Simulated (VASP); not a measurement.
Input of a VASP 6.6.1 run:

Contents of INCAR:

```
SYSTEM = TaS2
PREC = Accurate
ENCUT = 400
EDIFF = 1E-6
ISMEAR = 0
SIGMA = 0.04
LREAL = .False.
LASPH = .True.
NELM = 120
ALGO = Normal
ISIF = 2
LWAVE = .False.
LCHARG = .False.
LDIPOL = .True.
IDIPOL = 3
DIPOL = 0.5 0.5 0.360
NBANDS = 18
GGA_COMPAT = .False.
NELMDL = -8
```

Contents of KPOINTS:

```
regular mesh
0
Gamma
  12 12 1
  0 0 0
```

The input POSCAR:

```
TaS2
1.0
    3.2669198291      0.0000000000      0.0000000000
   -1.6334599146      2.8292355642      0.0000000000
    0.0000000000      0.0000000000     25.7200000000
S Ta
2 1
Direct
    0.6666666667      0.3333333333      0.2997186902
    0.6666666667      0.3333333333      0.4204459377
    0.3333333333      0.6666666667      0.3600809838
```

Potentials or basis: VASP PAW LDA potentials, release 64 (S, Ta_pv).

The run is started by

```sh
$ cat potpaw_LDA.64/S/POTCAR potpaw_LDA.64/Ta_pv/POTCAR > POTCAR
$ mpirun -np 1 vasp_std > vasp.out
```

Task: What does it give for the largest force?

Result: 0.031 eV/Å.

Task: Predict the band gap on the k mesh.

Result: Zero (an odd number of electrons rules out a gap without spin polarisation).

Forces in eV/Å, atoms in the order of the input:
```
S    0.000  0.000 -0.031
S    0.000  0.000  0.031
Ta   0.000  0.000  0.000
```

Caveat: spin-orbit coupling is left out, which moves the levels of the heavy elements; an odd number of electrons without spin polarisation forces a metal; a magnetic or distorted state may lie lower.

The LDA single point behind this (3 atoms in its input) needed 98 s (wall time) on one MPI rank of Intel Xeon (Emerald Rapids). The host was shared with other jobs, which can slow a run.
